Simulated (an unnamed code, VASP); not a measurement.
CdTeS4: VASP beside the unnamed code

```
Cd Te S
1.0
     6.95421    0.00000    0.00000
    -3.47710    6.02252    0.00000
     0.00000    0.00000    3.40628
Cd Te S
1 1 4
Direct
  0.00000 0.00000 0.00000
  0.33333 0.66667 0.00000
  0.66667 0.33333 0.00000
  0.98670 0.49335 0.50000
  0.50665 0.49335 0.50000
  0.50665 0.01330 0.50000
```

Change from the starting cell: species swapped into the PrFeNi4 type (P-6m2, No. 187).

Alike in both runs: task relaxation of cell and atoms; functional PBE; k mesh 6 × 6 × 12; occupations gaussian, width 0.1 eV; no spin polarisation.

|  | VASP | unnamed code |
| --- | --- | --- |
| version | VASP 6.6.1 | unnamed code |
| potentials or method | VASP PAW PBE potentials, release 64 (Cd, Te, S) | scalar-relativistic, plane waves, PAW |
| plane-wave cutoff (eV) | 600 | 420 |
| valence electrons in the cell | 42 | 60 |

```tsv
	VASP	unnamed code	unnamed code less VASP
gap on the k mesh at the Fermi level, each at its own relaxed structure (eV)	none	none	-
relaxed volume (Å³/atom)	23.78	23.83	+0.053
relaxed length of the cell vector where the two differ most in proportion (Å)	6.964	6.969	+0.0055
```

A gap of «none» marks a metal or a gap that the smearing closes. VASP's potentials hold 42 valence electrons a cell and the unnamed code's 60, so a difference there can come from the potentials and not from the codes.

Neither program's run includes spin-orbit coupling.

Cost of the runs:

- unnamed code: 185 s of wall time on 1 thread of an Intel Xeon at 2.5 GHz (Skylake/Cascade Lake), started by `dft run input.yaml --threads 1 --pin off --max-ram 2560MiB --backend cpu --events-out ev --progress --plain --runs-dir out`.

Each run was timed once on a shared host, so it is rough. The unnamed code's time covers its whole relaxation, of 4 steps. The unnamed code was a development build. These times show the scale of the cost.
